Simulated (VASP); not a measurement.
# MnS (Fm-3m) in VASP: single point with PBEsol+U

Aim: the single point of MnS with PBEsol+U.

Program: VASP 6.6.1. These are calculated values, not measurements. Logs are shortened: lines on timing, memory, paths and dates and some standing lists are left out, and cuts for length are marked.

**1. The cell of the first run**

It takes space group Fm-3m (No. 225, cubic). The conventional cell has a = 5.224 Å, b = 5.224 Å, c = 5.224 Å, α = 90.00°, β = 90.00°, γ = 90.00°. Within 3.4 Å of Mn (site symmetry m-3m) lie 6 S at 2.61 Å. Within 3.4 Å of S (site symmetry m-3m) lie 6 Mn at 2.61 Å.

**2. Single point, PBEsol+U**

Input file INCAR:

```
SYSTEM = MnS
  ALGO = Normal
  EDIFF = 1E-6
  ENCUT = 520
  GGA = PS
  ISIF = 2
  ISMEAR = 0
  LASPH = .True.
  LCHARG = .False.
  LDAU = .True.
  LDAUJ = 0.9 0
  LDAUL = 2 -1
  LDAUPRINT = 1
  LDAUTYPE = 1
  LDAUU = 4 0
  LMAXMIX = 4
  LREAL = .False.
  LWAVE = .False.
  NBANDS = 27
  NELM = 150
  PREC = Accurate
  SIGMA = 0.05
```

Input file KPOINTS:

```
k-points
0
Gamma
  6 6 6
  0 0 0
```

Input file POSCAR:

```
MnS
1.0
    0.0000000000      2.6122498900      2.6122498900
    5.2244997800      2.6122498900      2.6122498900
    5.2244997800      5.2244997800      0.0000000000
Mn S
2 2
Direct
    0.0000000000      0.0000000000      0.0000000000
    0.0000000000      0.0000000000      0.5000000000
    0.5000000000      0.5000000000      0.0000000000
    0.5000000000      0.5000000000      0.5000000000
```

Potentials or basis: VASP PAW PBE potentials, release 64 (Mn_pv, S).

Started as:

```sh
cat potpaw_PBE.64/Mn_pv/POTCAR potpaw_PBE.64/S/POTCAR > POTCAR
mpirun -np 1 vasp_std > vasp.out
```

OUTCAR:

```text
SYSTEM = MnS
   EDIFF = 1E-6
   ENCUT = 520
   GGA = PS
   ISIF = 2
   ISMEAR = 0
   LASPH = .True.
   LREAL = .False.
   NELM = 150
   PREC = Accurate

 ion  position               nearest neighbor table
   1  0.000  0.000  0.000-   4 2.61   3 2.61   4 2.61   3 2.61   4 2.61   4 2.61
   2  0.000  0.000  0.500-   3 2.61   3 2.61   4 2.61   4 2.61   3 2.61   3 2.61
   3  0.500  0.500  0.000-   2 2.61   1 2.61   2 2.61   1 2.61   2 2.61   2 2.61
   4  0.500  0.500  0.500-   1 2.61   1 2.61   2 2.61   2 2.61   1 2.61   1 2.61

  LATTYP: Found a simple tetragonal cell.
 ALAT       =     3.6942792227
 C/A-ratio  =     1.4142135624

  Lattice vectors:

 A1 = (   0.0000000000,  -2.6122498900,   2.6122498900)
 A2 = (   0.0000000000,  -2.6122498900,  -2.6122498900)
 A3 = (   5.2244997800,   0.0000000000,   0.0000000000)

Analysis of symmetry for initial positions (statically):
=====================================================================
 Subroutine PRICEL returns following result:

  LATTYP: Found a face centered cubic cell.
 ALAT       =     5.2244997800

  Lattice vectors:

 A1 = (  -2.6122498900,   2.6122498900,  -0.0000000000)
 A2 = (  -2.6122498900,   0.0000000000,   2.6122498900)
 A3 = (   0.0000000000,   2.6122498900,   2.6122498900)

   2 primitive cells build up your supercell.

 Routine SETGRP: Setting up the symmetry group for a
 simple tetragonal supercell.

 Subroutine GETGRP returns: Found 16 space group operations
 (whereof 16 operations were pure point group operations)
 out of a pool of 16 trial point group operations.

The static configuration has the point symmetry D_4h.

Analysis of symmetry for dynamics (positions and initial velocities):
=====================================================================
 Subroutine PRICEL returns following result:

  LATTYP: Found a face centered cubic cell.
 ALAT       =     5.2244997800

  Lattice vectors:

 A1 = (  -2.6122498900,   2.6122498900,  -0.0000000000)
 A2 = (  -2.6122498900,   0.0000000000,   2.6122498900)
 A3 = (   0.0000000000,   2.6122498900,   2.6122498900)

   2 primitive cells build up your supercell.

 Routine SETGRP: Setting up the symmetry group for a
 simple tetragonal supercell.

 Subroutine GETGRP returns: Found 16 space group operations
 (whereof 16 operations were pure point group operations)
 out of a pool of 16 trial point group operations.

The dynamic configuration has the point symmetry D_4h.

 Subroutine INISYM returns: Found 16 space group operations
 (whereof 16 operations are pure point group operations),
 and found     2 'primitive' translations

----------------------------------------------------------------------------------------

                                     Primitive cell

  volume of cell :      35.6512

  direct lattice vectors                    reciprocal lattice vectors
    -2.612249890  2.612249890 -0.000000000    -0.191405884  0.191405884 -0.191405884
    -2.612249890  0.000000000  2.612249890    -0.191405884 -0.191405884  0.191405884
     0.000000000  2.612249890  2.612249890     0.191405884  0.191405884  0.191405884

  length of vectors
     3.694279223  3.694279223  3.694279223     0.331524716  0.331524716  0.331524716

  position of ions in fractional coordinates (direct lattice)
     0.000000000  0.000000000  0.000000000
     0.500000000  0.500000000  0.500000000

  ion indices of the primitive-cell ions
   primitive index   ion index
                 1           1
                 2           3

----------------------------------------------------------------------------------------

 KPOINTS: k-points

Automatic generation of k-mesh.
 Grid dimensions read from file:
 generate k-points for:    6    6    6

 Generating k-lattice:

[... 58 lines left out ...]
   LASPH  =      T    aspherical Exc in radial PAW
   ENCUT  =  520.0 eV  38.22 Ry    6.18 a.u.   6.87 11.90 13.74*2*pi/ulx,y,z
   NELM   =    150;   NELMIN=  2; NELMDL= -5     # of ELM steps
   EDIFF  = 0.1E-05   stopping-criterion for ELM
   LREAL  =      F    real-space projection
   EDIFFG = 0.1E-04   stopping-criterion for IOM
   NSW    =      0    number of steps for IOM
   IBRION =     -1    ionic relax: 0-MD 1-quasi-New 2-CG
   NFREE  =      0    steps in history (QN), initial steepest desc. (CG)
   ISIF   =      2    stress and relaxation
   ISYM   =      2    0-nonsym 1-usesym 2-fastsym
   POTIM  = 0.5000    time-step for ionic-motion
   TEBEG  =    0.0;   TEEND  =   0.0 temperature during run
   PSTRESS=    0.0 pullay stress
   NELECT =      38.0000    total number of electrons
   NUPDOWN=      -1.0000    fix difference up-down
   EMIN   =  10.00;   EMAX   =-10.00  energy-range for DOS
   EFERMI =   0.00;   METHOD = LEGACY
   ISMEAR =     0;   SIGMA  =   0.05  broadening in eV -4-tet -1-fermi 0-gaus
   EFERMI_NEDOS =   21; number of points for ismear=-14 and -15
   IALGO  =     38    algorithm
   IMIX   =      4    mixing-type and parameters
     AMIX     =   0.40;   BMIX     =  1.00
     AMIX_MAG =   1.60;   BMIX_MAG =  1.00
  volume/ion in A,a.u.               =      17.83       120.29
  Fermi-wavevector in a.u.,A,eV,Ry     =   1.327297  2.508227 23.969605  1.761716
  Thomas-Fermi vector in A             =   2.456619
   LORBIT       =      0    0 simple, 1 ext, 2 COOP (PROOUT), +10 PAW based schemes
 LDA+U is selected, type is set to LDAUTYPE =  1
   angular momentum for each species LDAUL =     2   -1
   U (eV)           for each species LDAUU =   4.0  0.0
   J (eV)           for each species LDAUJ =   0.9  0.0
   GGA     = PS    functional components
   LHFCALC =     F    Hartree Fock is set to
   AEXX    =    0.0000 exact exchange contribution
   IVDW    =     0    specifies the selected vdW correction
   LEPSILON=     F    determine dielectric tensor
   LRPA    =     F    only Hartree local field effects (RPA)
 non-spin polarized calculation
 Gauss-broadening in eV      SIGMA  =   0.05
  energy-cutoff  :      520.00
  volume of cell :       71.30
 maximum number of plane-waves:      1964
   NGX = 13   NGY = 23   NGZ = 27

atom =   1  type =  1  l = 2

 onsite density matrix

spin component  1

  0.7536 -0.0000  0.0000  0.0000 -0.0000
 -0.0000  0.7614 -0.0000  0.0000  0.0000
  0.0000 -0.0000  0.1383 -0.0000 -0.0008
  0.0000  0.0000 -0.0000  0.7536 -0.0000
 -0.0000  0.0000 -0.0008 -0.0000  0.1391

spin component  2

  0.7536 -0.0000  0.0000  0.0000 -0.0000
 -0.0000  0.7614 -0.0000  0.0000  0.0000
  0.0000 -0.0000  0.1383 -0.0000 -0.0008
  0.0000  0.0000 -0.0000  0.7536 -0.0000
 -0.0000  0.0000 -0.0008 -0.0000  0.1391

 occupancies and eigenvectors

  o =  0.1378  v =  0.0000  0.0000  0.8660 -0.0000  0.5000  0.0000  0.0000  0.0000  0.0000  0.0000      0.0000  0.0000  0.0000  0.0000  0.0000  0.0000  0.0000  0.0000  0.0000  0.0000
  o =  0.1378  v =  0.0000  0.0000  0.0000  0.0000  0.0000  0.0000  0.0000  0.8660 -0.0000  0.5000      0.0000  0.0000  0.0000  0.0000  0.0000  0.0000  0.0000  0.0000  0.0000  0.0000
  o =  0.1396  v =  0.0000  0.0000  0.5000 -0.0000 -0.8660  0.0000  0.0000  0.0000  0.0000  0.0000      0.0000  0.0000  0.0000  0.0000  0.0000  0.0000  0.0000  0.0000  0.0000  0.0000
  o =  0.1396  v =  0.0000  0.0000  0.0000  0.0000  0.0000  0.0000  0.0000  0.5000 -0.0000 -0.8660      0.0000  0.0000  0.0000  0.0000  0.0000  0.0000  0.0000  0.0000  0.0000  0.0000
  o =  0.7536  v =  1.0000  0.0000  0.0000  0.0000  0.0000  0.0000  0.0000  0.0000  0.0000  0.0000      0.0000  0.0000  0.0000  0.0000  0.0000  0.0000  0.0000  0.0000  0.0000  0.0000
  o =  0.7536  v =  0.0000  0.0000  0.0000  0.0000  0.0000  1.0000  0.0000  0.0000  0.0000  0.0000      0.0000  0.0000  0.0000  0.0000  0.0000  0.0000  0.0000  0.0000  0.0000  0.0000
  o =  0.7536  v =  0.0000  0.0000  0.0000  0.0000  0.0000  0.0000 -0.0000 -0.0000 -1.0000  0.0000      0.0000  0.0000  0.0000  0.0000  0.0000  0.0000  0.0000  0.0000  0.0000  0.0000
  o =  0.7536  v =  0.0000 -0.0000 -0.0000 -1.0000  0.0000  0.0000  0.0000  0.0000  0.0000  0.0000      0.0000  0.0000  0.0000  0.0000  0.0000  0.0000  0.0000  0.0000  0.0000  0.0000
  o =  0.7614  v =  0.0000  0.0000  0.0000  0.0000  0.0000  0.0000 -1.0000 -0.0000  0.0000  0.0000      0.0000  0.0000  0.0000  0.0000  0.0000  0.0000  0.0000  0.0000  0.0000  0.0000
  o =  0.7614  v =  0.0000 -1.0000 -0.0000  0.0000  0.0000  0.0000  0.0000  0.0000  0.0000  0.0000      0.0000  0.0000  0.0000  0.0000  0.0000  0.0000  0.0000  0.0000  0.0000  0.0000

atom =   2  type =  1  l = 2

 onsite density matrix

spin component  1

  0.7536 -0.0000 -0.0000  0.0000 -0.0000
 -0.0000  0.7614  0.0000  0.0000  0.0000
 -0.0000  0.0000  0.1383 -0.0000 -0.0008
  0.0000  0.0000 -0.0000  0.7536 -0.0000
 -0.0000  0.0000 -0.0008 -0.0000  0.1391

spin component  2

  0.7536 -0.0000 -0.0000  0.0000 -0.0000
 -0.0000  0.7614  0.0000  0.0000  0.0000
 -0.0000  0.0000  0.1383 -0.0000 -0.0008
  0.0000  0.0000 -0.0000  0.7536 -0.0000
 -0.0000  0.0000 -0.0008 -0.0000  0.1391

 occupancies and eigenvectors

  o =  0.1378  v =  0.0000 -0.0000  0.8660 -0.0000  0.5000  0.0000  0.0000  0.0000  0.0000  0.0000      0.0000  0.0000  0.0000  0.0000  0.0000  0.0000  0.0000  0.0000  0.0000  0.0000
  o =  0.1378  v =  0.0000  0.0000  0.0000  0.0000  0.0000  0.0000 -0.0000  0.8660 -0.0000  0.5000      0.0000  0.0000  0.0000  0.0000  0.0000  0.0000  0.0000  0.0000  0.0000  0.0000
  o =  0.1396  v =  0.0000  0.0000 -0.5000 -0.0000  0.8660  0.0000  0.0000  0.0000  0.0000  0.0000      0.0000  0.0000  0.0000  0.0000  0.0000  0.0000  0.0000  0.0000  0.0000  0.0000
  o =  0.1396  v =  0.0000  0.0000  0.0000  0.0000  0.0000  0.0000  0.0000 -0.5000 -0.0000  0.8660      0.0000  0.0000  0.0000  0.0000  0.0000  0.0000  0.0000  0.0000  0.0000  0.0000
  o =  0.7536  v =  0.0000  0.0000 -0.0000 -1.0000 -0.0000  0.0000  0.0000  0.0000  0.0000  0.0000      0.0000  0.0000  0.0000  0.0000  0.0000  0.0000  0.0000  0.0000  0.0000  0.0000
  o =  0.7536  v =  0.0000  0.0000  0.0000  0.0000  0.0000  0.0000  0.0000 -0.0000 -1.0000 -0.0000      0.0000  0.0000  0.0000  0.0000  0.0000  0.0000  0.0000  0.0000  0.0000  0.0000
  o =  0.7536  v =  0.0000  0.0000  0.0000  0.0000  0.0000  1.0000  0.0000  0.0000  0.0000  0.0000      0.0000  0.0000  0.0000  0.0000  0.0000  0.0000  0.0000  0.0000  0.0000  0.0000
  o =  0.7536  v =  1.0000  0.0000  0.0000  0.0000  0.0000  0.0000  0.0000  0.0000  0.0000  0.0000      0.0000  0.0000  0.0000  0.0000  0.0000  0.0000  0.0000  0.0000  0.0000  0.0000
  o =  0.7614  v =  0.0000 -1.0000  0.0000 -0.0000  0.0000  0.0000  0.0000  0.0000  0.0000  0.0000      0.0000  0.0000  0.0000  0.0000  0.0000  0.0000  0.0000  0.0000  0.0000  0.0000
  o =  0.7614  v =  0.0000  0.0000  0.0000  0.0000  0.0000  0.0000 -1.0000  0.0000 -0.0000  0.0000      0.0000  0.0000  0.0000  0.0000  0.0000  0.0000  0.0000  0.0000  0.0000  0.0000

 number of electron      37.9999979 magnetization

 Free energy of the ion-electron system (eV)
  ---------------------------------------------------
  ext. energy  EPLUGINS =         0.00000000
  ---------------------------------------------------
  free energy    TOTEN  =       -19.32118655 eV

  energy without entropy =      -19.28734577  energy(sigma->0) =      -19.30426616

 E-fermi :   5.2240     XC(G=0): -10.8359

 val. band max:        5.2220594305   @ k =   0.3333   0.0000   0.0000
 cond. band min:       5.2263846225   @ k =   0.5000   0.1667   0.1667
 fundamental gap:      0.0043251919
 Fermi energy:         5.2240410346

 k-point     1 :       0.0000    0.0000    0.0000
  band No.  band energies     occupation
      1     -41.8440      2.00000
      2     -41.8356      2.00000
      3     -41.8214      2.00000
      4     -41.8214      2.00000
      5     -41.8179      2.00000
      6     -41.8178      2.00000
[... 709 lines left out ...]
     26      10.5179      0.00000
     27      11.9342      0.00000

 [... further k-points ...]

------------------------ aborting loop because EDIFF is reached ----------------------------------------

  FORCE on cell =-STRESS in cart. coord.  units (eV):
  Direction    XX          YY          ZZ          XY          YZ          ZX
  --------------------------------------------------------------------------------------
  -------------------------------------------------------------------------------------
  Total       -9.5523731     -9.4763865     -9.4763865      0.0000000      0.0000000     -0.0000000
  in kB     -214.6434845   -212.9360516   -212.9360516      0.0000000      0.0000000     -0.0000000
  external PRESSURE =    -213.5051959 kB  Pullay stress =       0.0000000 kB

 VOLUME and BASIS-vectors are now :
 -----------------------------------------------------------------------------
  energy-cutoff  :      520.00
  volume of cell :       71.30
      direct lattice vectors                 reciprocal lattice vectors
     0.000000000  2.612249890  2.612249890    -0.191405884  0.191405884  0.191405884
     5.224499780  2.612249890  2.612249890     0.191405884 -0.191405884  0.191405884
     5.224499780  5.224499780  0.000000000     0.000000000  0.191405884 -0.191405884

 POSITION                                       TOTAL-FORCE (eV/Angst)
 -----------------------------------------------------------------------------------
      0.00000      0.00000      0.00000        -0.000000      0.000000     -0.000000
      2.61225      2.61225      0.00000         0.000000     -0.000000     -0.000000
      2.61225      2.61225      2.61225         0.000000     -0.000000     -0.000000
      5.22450      5.22450      2.61225         0.000000      0.000000      0.000000
 -----------------------------------------------------------------------------------
    total drift:                                0.000000      0.000000      0.000000

  FREE ENERGIE OF THE ION-ELECTRON SYSTEM (eV)
  ---------------------------------------------------
  free  energy   TOTEN  =       -19.3211865546 eV

  energy  without entropy=      -19.2873457658  energy(sigma->0) =      -19.30426616
```

It took 1.7 min on 1 thread of Intel Xeon Platinum 8488C (Sapphire Rapids), shared host; peak memory 0.27 GiB.

Results:

| Property | Result |
| --- | --- |
| Free energy | -19.3212 eV |
| Pressure | -21.4 GPa |
| Band gap on the k mesh | zero (bands 19 and 20 overlap by 0.24 eV) |

Eigenvalues of the final occupation matrices:
```csv
site,spin,trace,eigenvalues
site 1 d,1,2.55,0.14 0.14 0.75 0.75 0.76
site 1 d,2,2.55,0.14 0.14 0.75 0.75 0.76
site 2 d,1,2.55,0.14 0.14 0.75 0.75 0.76
site 2 d,2,2.55,0.14 0.14 0.75 0.75 0.76
```

Caveat: the cell stands under tension; the PAW data sets were made with another functional, which shifts forces and pressure a little; the run has no spin polarisation; U without spin polarisation on a metal has little footing. Spin polarisation is off, so any magnetic state and its effect on volume and gap are missing.
